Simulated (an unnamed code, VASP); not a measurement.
# Cu: VASP beside the unnamed code

```
Cu
1.0
     1.44769   -1.44769   -1.36931
     1.44769    1.44769   -1.36931
     2.89538    0.00000    2.73863
Cu
2
Cartesian
  -0.0018 0.0000 0.0017
  2.8972 0.0000 -0.0017
```

Alike in both runs: functional r2SCAN; k mesh 14 × 14 × 8; occupations gaussian, width 0.15 eV; no spin polarisation.

The unnamed code relaxed the structure, and its values are those at the end. VASP's run is a single point on that final structure, the one shown.

|  | VASP | unnamed code |
| --- | --- | --- |
| version | VASP 6.6.1 | unnamed code |
| potentials or method | VASP PAW PBE potentials, release 64 (Cu) | scalar-relativistic, plane waves, PAW |
| plane-wave cutoff (eV) | 520 | 500 |
| valence electrons in the cell | 22 | 38 |

|  | VASP | unnamed code | unnamed code less VASP |
| --- | --- | --- | --- |
| gap on the k mesh at the Fermi level (eV) | none | none | - |
| pressure (GPa) | 0.9 | 0.1 | -0.80 |

VASP's potentials were made for PBE, not for r2SCAN. A gap of «none» marks a metal or a gap that the smearing closes. With one functional, cell and mesh, what is left measures potentials, basis and numerics. VASP's potentials hold 22 valence electrons a cell and the unnamed code's 38, so a difference there can come from the potentials and not from the codes. The unnamed code's warnings: stress scf threshold loose.

Run times:

- unnamed code: 295 s of wall time on 2 threads of an Intel Xeon at 2.5 GHz (Skylake/Cascade Lake), started by `dft run input.yaml --threads 2 --pin off --max-ram 5120MiB --backend cpu --events-out ev --progress --plain --runs-dir out`.

Each run was timed once on a shared host, so it is rough. The unnamed code's time covers its whole relaxation, of 6 steps. The unnamed code was a development build.
